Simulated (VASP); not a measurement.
# InP in VASP: further runs, part 2 of 2

VASP 6.6.1. The steps go on from the part before.

## (3) Single point, r2SCAN (epitaxial 111 strain -0.5%)

The input, POSCAR:

```
InP
1.0
    0.0158530838      2.9548717924      2.9548717924
    2.9548717924      0.0158530838      2.9548717924
    2.9548717924      2.9548717924      0.0158530838
In P
1 1
Direct
    0.0004865030      0.0004865030      0.0004865030
    0.2495134970      0.2495134970      0.2495134970
```

The input, INCAR.step1:

```
SYSTEM = InP
ALGO = Normal ; EDIFF = 1E-4
ENCUT = 520 ; GGA = PE
ISMEAR = 0 ; LASPH = .TRUE.
LCHARG = .FALSE. ; LREAL = .FALSE.
LWAVE = .TRUE. ; NBANDS = 16
NELM = 60 ; PREC = Accurate
SIGMA = 0.01
```

The input, INCAR.step2:

```
SYSTEM = InP
ALGO = Normal ; EDIFF = 1E-6
ENCUT = 520 ; ISIF = 2
ISMEAR = 0 ; ISTART = 1
LASPH = .TRUE. ; LCHARG = .FALSE.
LMIXTAU = .TRUE. ; LREAL = .FALSE.
LWAVE = .FALSE. ; METAGGA = R2SCAN
NBANDS = 16 ; NELM = 60
PREC = Accurate ; SIGMA = 0.01
```

The input, KPOINTS:

```
k-points
0
G
  8 8 8
  0 0 0
```

Potentials or basis: VASP PAW PBE potentials, release 64 (In_d, P).

Launch:

```sh
> cat potpaw_PBE.64/In_d/POTCAR potpaw_PBE.64/P/POTCAR > POTCAR
> cp INCAR.step1 INCAR
> mpirun -np 1 vasp_std > vasp.out
> cp INCAR.step2 INCAR
> mpirun -np 1 vasp_std > vasp.out
```

It took 49 s on 1 thread of Intel Xeon 6975P-C (Granite Rapids), shared host; peak memory 0.21 GiB.

Results (log left out):

* Free energy: -32.2963 eV
* Pressure: 0.3 GPa
* Largest force: 0.007 eV/Å
* Band gap on the k mesh: 1.05 eV, direct

Forces on the atoms (eV/Å):
```
In  -0.004 -0.004 -0.004
P    0.004  0.004  0.004
```

Stress tensor (GPa, compression positive):
```
 0.33 -0.24 -0.24
-0.24  0.33 -0.24
-0.24 -0.24  0.33
```

Levels at points of the mesh, in eV from the valence-band top:
```
           k point  band 6  band 7  band 8  band 9  band 10  band 11  band 12  band 13
(0.00, 0.00, 0.00)  -11.90   -0.06    0.00    0.00     1.05     4.37     4.45     4.45
(0.50, 0.00, 0.00)  -10.14   -5.80   -1.03   -0.99     1.78     5.12     5.13     7.49
(0.50, 0.50, 0.00)   -9.49   -5.82   -2.40   -2.34     2.01     2.53     9.74    10.17
(0.50, 0.50, 0.50)  -10.18   -5.83   -0.97   -0.97     1.88     5.18     5.18     7.50
```

Caveat: the cell differs from its parent crystal (epitaxial 111 strain -0.5%); the PAW data sets were made with another functional, which shifts forces and pressure a little; spin-orbit coupling is left out, which moves the levels of the heavy elements.

## (4) Single point, PBE

This run uses another cell than the first one, of 25.77 Å³/atom, 0.976 times its volume.

The input, INCAR:

```
SYSTEM = InP
PREC = Accurate
ENCUT = 500
EDIFF = 1E-6
ISMEAR = 0
SIGMA = 0.01
LREAL = .False.
LASPH = .True.
NELM = 120
ALGO = Normal
ISIF = 2
LWAVE = .False.
LCHARG = .True.
GGA = PE
LELF = .True.
LVHAR = .True.
NBANDS = 16
GGA_COMPAT = .False.
```

The input, KPOINTS:

```
Automatic mesh
0
Gamma
  4 4 4
  0 0 0
```

The input, POSCAR:

```
InP
1.0
    0.0000000000      2.9537876469      2.9537876469
    2.9537876469      0.0000000000      2.9537876469
    2.9537876469      2.9537876469      0.0000000000
In P
1 1
Direct
    0.0000000000      0.0000000000      0.0000000000
    0.2500000000      0.2500000000      0.2500000000
```

Launch:

```sh
> cat potpaw_PBE.64/In_d/POTCAR potpaw_PBE.64/P/POTCAR > POTCAR
> mpirun -np 1 vasp_std > vasp.out
```

Wall time 11 s (1 thread of AMD EPYC 7R13 (Zen 3), shared host); peak memory 0.13 GiB.

Results (log left out):

```
Free energy            : -8.2921 eV
Pressure               : 1.8 GPa
Band gap on the k mesh : 0.57 eV, direct
```

Levels at points of the mesh, in eV from the valence-band top:
```
           k point  band 6  band 7  band 8  band 9  band 10  band 11  band 12  band 13
(0.00, 0.00, 0.00)  -11.36    0.00    0.00    0.00     0.57     4.06     4.06     4.06
(0.50, 0.00, 0.00)   -9.71   -5.63   -0.94   -0.94     1.42     4.78     4.78     7.04
(0.50, 0.50, 0.00)   -9.08   -5.67   -2.25   -2.25     1.78     2.25     9.07     9.42
```

Caveat: the k points lie up to 0.46 Å⁻¹ apart; spin-orbit coupling is left out, which moves the levels of the heavy elements.

## (5) Single point, PBE (strain -2.5%)

The input, INCAR:

```
SYSTEM = InP
ALGO = Normal
EDIFF = 1E-6
ENCUT = 500
GGA = PE
GGA_COMPAT = .FALSE.
ISIF = 2
ISMEAR = 0
LASPH = .TRUE.
LCHARG = .FALSE.
LREAL = .FALSE.
LWAVE = .FALSE.
NBANDS = 16
NELM = 120
PREC = Accurate
SIGMA = 0.01
```

The input, KPOINTS:

```
k-points
0
G
  4 4 4
  0 0 0
```

The input, POSCAR:

```
InP
1.0
    0.0000000000      2.8799429557      2.8799429557
    2.8799429557      0.0000000000      2.8799429557
    2.8799429557      2.8799429557      0.0000000000
In P
1 1
Direct
    0.0000000000      0.0000000000      0.0000000000
    0.2500000000      0.2500000000      0.2500000000
```

Launch:

```sh
> cat potpaw_PBE.64/In_d/POTCAR potpaw_PBE.64/P/POTCAR > POTCAR
> mpirun -np 1 vasp_std > vasp.out
```

Wall time 13 s (1 thread of AMD EPYC 7R13 (Zen 3), shared host); peak memory 0.13 GiB.

It converged, with:

```yaml
Free_energy: -8.1821 eV
Pressure: 7.9 GPa
Band_gap_on_the_k_mesh: 0.98 eV, direct
```

Levels at points of the mesh, in eV from the valence-band top:
```
           k point  band 6  band 7  band 8  band 9  band 10  band 11  band 12  band 13
(0.00, 0.00, 0.00)  -11.90    0.00    0.00    0.00     0.98     4.05     4.05     4.05
(0.50, 0.00, 0.00)   -9.99   -6.04   -1.06   -1.06     1.61     4.78     4.78     7.18
(0.50, 0.50, 0.00)   -9.27   -6.01   -2.51   -2.51     1.64     2.23     9.55     9.93
```

Caveat: the k points lie up to 0.47 Å⁻¹ apart; the cell differs from its parent crystal (strain -2.5%); spin-orbit coupling is left out, which moves the levels of the heavy elements.

## (6) Single point, PBE (epitaxial 111 strain -0.5%)

The input, INCAR:

```
  PREC = Accurate
  ENCUT = 500
  EDIFF = 1E-6
  ISMEAR = 0
  SIGMA = 0.01
  LREAL = False
  LASPH = True
  NELM = 120
  ALGO = Normal
  ISIF = 2
  LWAVE = False
  LCHARG = True
  GGA = PE
  LELF = True
  LVHAR = True
  NBANDS = 16
  GGA_COMPAT = False
```

The input, KPOINTS:

```
regular mesh
0
Gamma
  4 4 4
```

The input, POSCAR:

```
InP
1.0
    0.0158530838      2.9548717924      2.9548717924
    2.9548717924      0.0158530838      2.9548717924
    2.9548717924      2.9548717924      0.0158530838
In P
1 1
Direct
    0.0004865030      0.0004865030      0.0004865030
    0.2495134970      0.2495134970      0.2495134970
```

Potentials or basis: VASP PAW PBE potentials, release 64 (In_d, P).

Launch:

```sh
> cat potpaw_PBE.64/In_d/POTCAR potpaw_PBE.64/P/POTCAR > POTCAR
> mpirun -np 1 vasp_std > vasp.out
```

Run time: 18 s. Hardware: 1 thread of AMD EPYC 7R13 (Zen 3), shared host; peak memory 0.13 GiB.

Results (log left out):

```yaml
Free_energy: -8.2869 eV
Pressure: 2.3 GPa
Largest_force: 0.007 eV/Å
Band_gap_on_the_k_mesh: 0.59 eV, direct
```

Forces on the atoms (eV/Å):
```
In  -0.004 -0.004 -0.004
P    0.004  0.004  0.004
```

Stress tensor (GPa, compression positive):
```
 2.25 -0.22 -0.22
-0.22  2.25 -0.22
-0.22 -0.22  2.25
```

Levels at points of the mesh, in eV from the valence-band top:
| k point | band 7 | band 8 | band 9 | band 10 | band 11 | band 12 |
| --- | --- | --- | --- | --- | --- | --- |
| (0.00, 0.00, 0.00) | -0.06 | 0.00 | 0.00 | 0.59 | 3.99 | 4.07 |
| (0.50, 0.00, 0.00) | -5.67 | -1.00 | -0.96 | 1.40 | 4.74 | 4.75 |
| (0.50, 0.50, 0.00) | -5.72 | -2.32 | -2.27 | 1.74 | 2.23 | 9.08 |
| (0.50, 0.50, 0.50) | -5.70 | -0.94 | -0.94 | 1.49 | 4.80 | 4.80 |

Caveat: the k points lie up to 0.46 Å⁻¹ apart; the cell differs from its parent crystal (epitaxial 111 strain -0.5%); spin-orbit coupling is left out, which moves the levels of the heavy elements.

## (7) Single point, PBE (uniaxial x strain +2.5%)

The input, INCAR:

```
ALGO = Normal
EDIFF = 1E-6
ENCUT = 500
GGA = PE
GGA_COMPAT = F
ISIF = 2
ISMEAR = 0
LASPH = T
LCHARG = F
LREAL = F
LWAVE = F
NBANDS = 16
NELM = 120
PREC = Accurate
SIGMA = 0.01
```

The input, KPOINTS:

```
k-points
0
Gamma
  4 4 4
```

The input, POSCAR:

```
InP
1.0
    0.0000000000      2.9537876469      2.9537876469
    3.0276323381      0.0000000000      2.9537876469
    3.0276323381      2.9537876469      0.0000000000
In P
1 1
Direct
    0.0000000000      0.0000000000      0.0000000000
    0.2500000000      0.2500000000      0.2500000000
```

Launch:

```sh
> cat potpaw_PBE.64/In_d/POTCAR potpaw_PBE.64/P/POTCAR > POTCAR
> mpirun -np 1 vasp_std > vasp.out
```

Wall time 18 s (1 thread of AMD EPYC 7R13 (Zen 3), shared host); peak memory 0.14 GiB.

It converged, with:

* Free energy: -8.2972 eV
* Pressure: 0.2 GPa
* Band gap on the k mesh: 0.39 eV, direct

Stress tensor (GPa, compression positive):
```
-0.56  0.00  0.00
 0.00  0.53  0.00
 0.00  0.00  0.53
```

Levels at points of the mesh, in eV from the valence-band top:
| k point | band 6 | band 7 | band 8 | band 9 | band 10 | band 11 | band 12 | band 13 |
| --- | --- | --- | --- | --- | --- | --- | --- | --- |
| (0.00, 0.00, 0.00) | -11.24 | -0.12 | 0.00 | 0.00 | 0.39 | 4.01 | 4.01 | 4.05 |
| (0.50, 0.00, 0.00) | -9.67 | -5.54 | -1.02 | -0.87 | 1.31 | 4.67 | 4.81 | 6.95 |
| (0.50, 0.50, 0.00) | -9.04 | -5.56 | -2.26 | -2.25 | 1.73 | 2.13 | 8.95 | 9.11 |
| (0.00, 0.50, 0.50) | -9.11 | -5.71 | -2.12 | -2.12 | 1.86 | 2.35 | 8.73 | 9.22 |

Caveat: the k points lie up to 0.46 Å⁻¹ apart; the cell differs from its parent crystal (uniaxial x strain +2.5%); spin-orbit coupling is left out, which moves the levels of the heavy elements.

## (8) Summary

```csv
level,cell,k mesh,cutoff (eV),gap on the mesh (eV),pressure (GPa),largest force (eV/Å)
r2SCAN,"a = 4.177, b = 4.230, c = 4.230 Å, angles 59.2, 60.4, 60.4°, 2 atoms",8 × 8 × 8,520,0.84,-1.7,-
r2SCAN,"a = 4.179 Å, angles 59.6°, 2 atoms",8 × 8 × 8,520,1.05,0.3,0.01
PBE,"a = 4.177 Å, angles 60.0°, 2 atoms",4 × 4 × 4,500,0.57,1.8,-
PBE,"a = 4.073 Å, angles 60.0°, 2 atoms",4 × 4 × 4,500,0.98,7.9,-
PBE,"a = 4.179 Å, angles 59.6°, 2 atoms",4 × 4 × 4,500,0.59,2.3,0.01
PBE,"a = 4.177, b = 4.230, c = 4.230 Å, angles 59.2, 60.4, 60.4°, 2 atoms",4 × 4 × 4,500,0.39,0.2,-
```

Alike in all rows: task single point; potentials or basis VASP PAW PBE potentials, release 64 (In_d, P); no spin polarisation; smearing gaussian 0.01 eV.

Caveats: some runs use coarse meshes; spin-orbit coupling is left out, which moves the levels of the heavy elements; the PAW data sets were made with another functional, which shifts forces and pressure a little (some runs).

Total energies depend on the potentials used, so only differences within one code and one set of settings carry meaning.
